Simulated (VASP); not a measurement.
# CaAl2B2 (I4/mmm) in VASP: single point with PBE

Aim: the single point of CaAl2B2 with PBE.

Everything below comes from runs of VASP 6.6.1. Logs are shortened: lines on timing, memory, paths and dates and some standing lists are left out, and cuts for length are marked.

**1. The cell of the first run**

Symmetry: I4/mmm, No. 139, tetragonal system. Conventional cell: a = 3.895 Å, b = 3.895 Å, c = 10.029 Å, α = 90.00°, β = 90.00°, γ = 90.00°. Within 3.0 Å of B (site symmetry 4mm) lie 1 B at 2.25 Å and 4 Al at 2.39 Å and 4 Ca at 2.98 Å. Within 3.9 Å of Ca (site symmetry 4/mmm) lie 10 B at 2.98 to 3.89 Å and 8 Al at 3.17 Å and 4 Ca at 3.90 Å. Within 3.2 Å of Al (site symmetry -4m2) lie 4 B at 2.39 Å and 4 Al at 2.75 Å and 4 Ca at 3.17 Å.

**2. Single point, PBE**

Input file INCAR:

```
SYSTEM = CaAl2B2
ALGO = Normal ; EDIFF = 1E-6
ENCUT = 500 ; GGA = PE
GGA_COMPAT = .False. ; ISIF = 2
ISMEAR = 1 ; LASPH = .True.
LCHARG = .False. ; LREAL = .False.
LWAVE = .False. ; NBANDS = 19
NELM = 120 ; PREC = Accurate
SIGMA = 0.0268
```

Input file KPOINTS:

```
k-points
0
Gamma
  7 7 7
  0 0 0
```

Input file POSCAR:

```
CaAl2B2
1.0
    0.0000000000      3.8950150000      0.0000000000
    3.8950150000      0.0000000000      0.0000000000
    1.9475080000      1.9475080000     -5.0144450000
B Ca Al
2 1 2
Direct
    0.3876700000      0.3876700000      0.2246600000
    0.6123300000      0.6123300000      0.7753400000
    0.0000000000      0.0000000000      0.0000000000
    0.7500000000      0.2500000000      0.5000000000
    0.2500000000      0.7500000000      0.5000000000
```

Potentials or basis: VASP PAW PBE potentials, release 64 (B, Ca_sv, Al).

The run is started by

```console
cat potpaw_PBE.64/B/POTCAR potpaw_PBE.64/Ca_sv/POTCAR potpaw_PBE.64/Al/POTCAR > POTCAR
mpirun -np 1 vasp_std > vasp.out
```

OUTCAR:

```text
SYSTEM = CaAl2B2
   EDIFF = 1E-6
   ENCUT = 500
   GGA = PE
   ISIF = 2
   ISMEAR = 1
   LASPH = .True.
   LREAL = .False.
   NELM = 120
   PREC = Accurate

 ion  position               nearest neighbor table
   1  0.388  0.388  0.225-   5 2.39   4 2.39   4 2.39   5 2.39
   2  0.612  0.612  0.775-   5 2.39   4 2.39   4 2.39   5 2.39
   3  0.000  0.000  0.000-   4 3.17   5 3.17   4 3.17   5 3.17   4 3.17   5 3.17   4 3.17   5 3.17

   4  0.750  0.250  0.500-   1 2.39   2 2.39   2 2.39   1 2.39   5 2.75   5 2.75   5 2.75   5 2.75
                             3 3.17   3 3.17   3 3.17   3 3.17
   5  0.250  0.750  0.500-   1 2.39   2 2.39   2 2.39   1 2.39   4 2.75   4 2.75   4 2.75   4 2.75
                             3 3.17   3 3.17   3 3.17   3 3.17

  LATTYP: Found a body centered tetragonal cell.
 ALAT       =     3.8950150000
 C/A-ratio  =     2.5748013807

  Lattice vectors:

 A1 = (  -1.9475080000,   1.9475070000,   5.0144450000)
 A2 = (   1.9475070000,  -1.9475080000,   5.0144450000)
 A3 = (   1.9475080000,   1.9475080000,  -5.0144450000)

Analysis of symmetry for initial positions (statically):
=====================================================================
 Subroutine PRICEL returns:
 Original cell was already a primitive cell.

 Routine SETGRP: Setting up the symmetry group for a
 body centered tetragonal supercell.

 Subroutine GETGRP returns: Found 16 space group operations
 (whereof 16 operations were pure point group operations)
 out of a pool of 16 trial point group operations.

The static configuration has the point symmetry D_4h.

Analysis of symmetry for dynamics (positions and initial velocities):
=====================================================================
 Subroutine PRICEL returns:
 Original cell was already a primitive cell.

 Routine SETGRP: Setting up the symmetry group for a
 body centered tetragonal supercell.

 Subroutine GETGRP returns: Found 16 space group operations
 (whereof 16 operations were pure point group operations)
 out of a pool of 16 trial point group operations.

The dynamic configuration has the point symmetry D_4h.

 Subroutine INISYM returns: Found 16 space group operations
 (whereof 16 operations are pure point group operations),
 and found     1 'primitive' translations

----------------------------------------------------------------------------------------

                                     Primitive cell

[... 97 lines left out ...]
   LREAL  =      F    real-space projection
   EDIFFG = 0.1E-04   stopping-criterion for IOM
   NSW    =      0    number of steps for IOM
   IBRION =     -1    ionic relax: 0-MD 1-quasi-New 2-CG
   NFREE  =      0    steps in history (QN), initial steepest desc. (CG)
   ISIF   =      2    stress and relaxation
   ISYM   =      2    0-nonsym 1-usesym 2-fastsym
   POTIM  = 0.5000    time-step for ionic-motion
   TEBEG  =    0.0;   TEEND  =   0.0 temperature during run
   PSTRESS=    0.0 pullay stress
   NELECT =      22.0000    total number of electrons
   NUPDOWN=      -1.0000    fix difference up-down
   EMIN   =  10.00;   EMAX   =-10.00  energy-range for DOS
   EFERMI =   0.00;   METHOD = LEGACY
   ISMEAR =     1;   SIGMA  =   0.03  broadening in eV -4-tet -1-fermi 0-gaus
   EFERMI_NEDOS =   21; number of points for ismear=-14 and -15
   IALGO  =     38    algorithm
   IMIX   =      4    mixing-type and parameters
     AMIX     =   0.40;   BMIX     =  1.00
     AMIX_MAG =   1.60;   BMIX_MAG =  1.00
  volume/ion in A,a.u.               =      15.21       102.68
  Fermi-wavevector in a.u.,A,eV,Ry     =   1.082602  2.045820 15.946386  1.172026
  Thomas-Fermi vector in A             =   2.218647
   LORBIT       =      0    0 simple, 1 ext, 2 COOP (PROOUT), +10 PAW based schemes
   GGA     = PE    functional components
   LHFCALC =     F    Hartree Fock is set to
   AEXX    =    0.0000 exact exchange contribution
   IVDW    =     0    specifies the selected vdW correction
   LEPSILON=     F    determine dielectric tensor
   LRPA    =     F    only Hartree local field effects (RPA)
 non-spin polarized calculation
 Methfessel and Paxton  Order N= 1 SIGMA  =   0.03
  energy-cutoff  :      500.00
  volume of cell :       76.07
 maximum number of plane-waves:      1948
   NGX = 15   NGY = 15   NGZ = 21

 number of electron      22.0000003 magnetization

 Free energy of the ion-electron system (eV)
  ---------------------------------------------------
  ext. energy  EPLUGINS =         0.00000000
  ---------------------------------------------------
  free energy    TOTEN  =       -22.88179722 eV

  energy without entropy =      -22.88166997  energy(sigma->0) =      -22.88175480

 E-fermi :   5.8651     XC(G=0): -10.1561

 val. band max:        5.8446603921   @ k =  -0.2857   0.0000   0.1429
 cond. band min:       5.8654303990   @ k =   0.0000   0.0000   0.1429
 fundamental gap:      0.0207700069
 Fermi energy:         5.8651094667

 k-point     1 :       0.0000    0.0000    0.0000
  band No.  band energies     occupation
      1     -34.8141      2.00000
      2     -15.9868      2.00000
      3     -15.7919      2.00000
      4     -15.7919      2.00000
      5      -4.9846      2.00000
      6      -0.0960      2.00000
[... 505 lines left out ...]
      6      -1.4542      2.00000
[... 11 lines left out ...]
     18      11.2708      0.00000
     19      11.5309      0.00000

 [... further k-points ...]

------------------------ aborting loop because EDIFF is reached ----------------------------------------

  FORCE on cell =-STRESS in cart. coord.  units (eV):
  Direction    XX          YY          ZZ          XY          YZ          ZX
  --------------------------------------------------------------------------------------
  -------------------------------------------------------------------------------------
  Total       -3.7084578     -3.7084578     -7.0809541     -0.0000000      0.0000007      0.0000007
  in kB      -78.1021123    -78.1021123   -149.1286971     -0.0000000      0.0000149      0.0000149
  external PRESSURE =    -101.7776406 kB  Pullay stress =       0.0000000 kB

 VOLUME and BASIS-vectors are now :
 -----------------------------------------------------------------------------
  energy-cutoff  :      500.00
  volume of cell :       76.07
      direct lattice vectors                 reciprocal lattice vectors
     0.000000000  3.895015000  0.000000000     0.000000000  0.256738421  0.099711958
     3.895015000  0.000000000  0.000000000     0.256738421  0.000000000  0.099711958
     1.947508000  1.947508000 -5.014445000     0.000000000  0.000000000 -0.199423864

 POSITION                                       TOTAL-FORCE (eV/Angst)
 -----------------------------------------------------------------------------------
      1.94751      1.94751     -1.12655        -0.000000     -0.000000      0.117031
      3.89502      3.89502     -3.88790         0.000000      0.000000     -0.117031
      0.00000      0.00000      0.00000         0.000000      0.000000      0.000000
      1.94751      3.89502     -2.50722         0.000000      0.000000      0.000000
      3.89502      1.94751     -2.50722        -0.000000     -0.000000      0.000000
 -----------------------------------------------------------------------------------
    total drift:                                0.000000      0.000000      0.000000

  FREE ENERGIE OF THE ION-ELECTRON SYSTEM (eV)
  ---------------------------------------------------
  free  energy   TOTEN  =       -22.8817972151 eV

  energy  without entropy=      -22.8816699666  energy(sigma->0) =      -22.88175480
```

OSZICAR:

```text
N       E                     dE             d eps       ncg     rms          rms(c)
DAV:   1     0.991038418842E+02    0.99104E+02   -0.95814E+03  1520   0.101E+03
DAV:   2    -0.186893017435E+02   -0.11779E+03   -0.11497E+03  1731   0.231E+02
DAV:   3    -0.236625474757E+02   -0.49732E+01   -0.49040E+01  2390   0.417E+01
DAV:   4    -0.238118526891E+02   -0.14931E+00   -0.14913E+00  2223   0.616E+00
DAV:   5    -0.238153047376E+02   -0.34520E-02   -0.34512E-02  2312   0.854E-01    0.594E+00
DAV:   6    -0.229271604010E+02    0.88814E+00   -0.27908E+00  2022   0.582E+00    0.272E+00
DAV:   7    -0.228907629727E+02    0.36397E-01   -0.28750E-01  2149   0.253E+00    0.133E+00
DAV:   8    -0.228820676771E+02    0.86953E-02   -0.35103E-02  2212   0.125E+00    0.268E-01
DAV:   9    -0.228817931342E+02    0.27454E-03   -0.74228E-03  2117   0.405E-01    0.860E-02
DAV:  10    -0.228817826853E+02    0.10449E-04   -0.91871E-04  1969   0.148E-01    0.330E-02
DAV:  11    -0.228817965066E+02   -0.13821E-04   -0.85221E-05  2280   0.500E-02    0.132E-02
DAV:  12    -0.228817974062E+02   -0.89956E-06   -0.13300E-05  2073   0.237E-02    0.238E-03
DAV:  13    -0.228817972151E+02    0.19108E-06   -0.13263E-06  1433   0.624E-03
   1 F= -.22881797E+02 E0= -.22881755E+02  d E =-.127248E-03
```

Wall time 34 s (1 thread of Intel Xeon 8481C, shared host); peak memory 0.21 GiB.

Results:

* Free energy: -22.8818 eV
* Pressure: -10.2 GPa
* Largest force: 0.117 eV/Å
* Band gap on the k mesh: zero (bands 11 and 12 overlap by 0.64 eV)

Forces in eV/Å, atoms in the order of the input:
```
B    0.000  0.000  0.117
B    0.000  0.000 -0.117
Ca   0.000  0.000  0.000
Al   0.000  0.000  0.000
Al   0.000  0.000  0.000
```

Stress tensor (GPa, compression positive):
```
 -7.81   0.00   0.00
  0.00  -7.81   0.00
  0.00   0.00 -14.91
```

Levels at points of the mesh, in eV from the Fermi level:
```csv
k point,band 8,band 9,band 10,band 11,band 12,band 13,band 14,band 15
"(0.00, 0.00, 0.00)",-2.39,-2.39,-0.35,-0.35,0.23,0.75,1.25,3.40
```

Caveat: the stress differs along the axes, from -15 to -8 GPa.

The gap in the log of VASP goes by the Fermi energy; the results here count the filled bands.